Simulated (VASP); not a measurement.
Input of a VASP 6.6.1 run:

File INCAR:

```
SYSTEM = GaSb
PREC = Accurate
ENCUT = 450
EDIFF = 1E-7
ISMEAR = 0
SIGMA = 0.05
LREAL = .False.
LASPH = .True.
NELM = 120
ALGO = Normal
ISIF = 2
LWAVE = .False.
LCHARG = .False.
LDIPOL = .True.
IDIPOL = 3
DIPOL = 0.5 0.5 0.349
GGA = PE
IVDW = 12
IBRION = 2
NSW = 40
EDIFFG = -0.003
GGA_COMPAT = .False.
NELMIN = 4
NELMDL = -8
```

The input KPOINTS:

```
Automatic mesh
0
Gamma
  6 6 1
  0 0 0
```

The input POSCAR:

```
GaSb
1.0
    4.3491655207      0.0000000000      0.0000000000
   -2.1745827604      3.7664878262      0.0000000000
    0.0000000000      0.0000000000     18.9102906451
Ga Sb
2 2
Selective dynamics
Direct
    0.3333333333      0.6666666667      0.2851217037  F F T
    1.3333333333      0.5555555556      0.4588618925  F F T
    0.6666666667      0.3333333333      0.2379656709  F F F
    1.0000000000      0.8888888889      0.4131089008  F F T
```

Potentials or basis: VASP PAW PBE potentials, release 64 (Ga_d, Sb).

Run with:

```sh
$ cat potpaw_PBE.64/Ga_d/POTCAR potpaw_PBE.64/Sb/POTCAR > POTCAR
$ mpirun -np 1 vasp_std > vasp.out
```

(1) Estimate the band gap on the k mesh.

(2) Estimate the energy gained by relaxing.

(3) What does it give for the dispersion energy per atom?

## Answers

(1) zero (bands 18 and 19 overlap by 0.20 eV).

(2) 1.0 meV/atom.

(3) -0.231 eV.

Caveat: the cell differs from its parent crystal (layers slid over each other); spin-orbit coupling is left out, which moves the levels of the heavy elements.

Run time: the PBE+D3(BJ) relaxation behind this (4 atoms in its input) took 30 min on one MPI rank of Intel Xeon 8259CL. The host was shared with other jobs, which can slow a run.
